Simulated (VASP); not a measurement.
Input of a VASP 6.6.1 run:

INCAR

```
PREC = Accurate ; ENCUT = 600
EDIFF = 1E-7 ; ISMEAR = 0
SIGMA = 0.01 ; LREAL = False
LASPH = True ; NELM = 120
ALGO = Normal ; ISIF = 3
LWAVE = False ; LCHARG = False
GGA = CA ; IBRION = 2
NSW = 80 ; EDIFFG = -0.001
PSTRESS = 300.0 ; GGA_COMPAT = False
NELMIN = 4
```

KPOINTS

```
Automatic mesh
0
Gamma
  8 8 8
```

The input POSCAR:

```
BeTe
1.0
    0.0000000000      2.7773062588      2.7773062588
    2.7773062588      0.0000000000      2.7773062588
    2.7773062588      2.7773062588      0.0000000000
Be Te
1 1
Direct
    0.0000000000      0.0000000000      0.0000000000
    0.7500000000      0.7500000000      0.7500000000
```

Potentials or basis: VASP PAW LDA potentials, release 64 (Be, Te).

Run with:

```sh
$ cat potpaw_LDA.64/Be/POTCAR potpaw_LDA.64/Te/POTCAR > POTCAR
$ mpirun -np 1 vasp_std > vasp.out
```

Problem. What does it give for the relaxed cell?

Solution. a = 3.590 Å, b = 3.590 Å, c = 3.590 Å, α = 60.00°, β = 60.00°, γ = 60.00°.

Problem. Estimate the band gap on the k mesh.

Solution. 0.96 eV (least direct gap 3.18 eV).

Problem. Predict the relaxed volume.

Solution. 16.36 Å³/atom.

The path:
```tsv
step	energy change (eV)	largest force (eV/Å)	pressure (GPa)	volume (Å³)
1	0.0000	0.0000	0.27	42.85
2	5.4076	0.0000	144.28	22.62
3	0.6196	0.0000	25.82	33.58
4	0.7282	0.0000	28.88	32.94
5	0.7691	0.0000	30.00	32.72
```

Caveat: the cell is relaxed towards a set pressure, so the run minimises the enthalpy, not the energy; the volume moved by over 15 % at a fixed basis, so the end points are rough; spin-orbit coupling is left out, which moves the levels of the heavy elements. Zero-point motion and thermal expansion aren't in these numbers.

Timing: the LDA cell relaxation behind this (2 atoms in its input) took 33 s on one MPI rank of Intel Xeon Platinum 8259CL (Skylake/Cascade Lake). The host was shared with other jobs, which can slow a run.
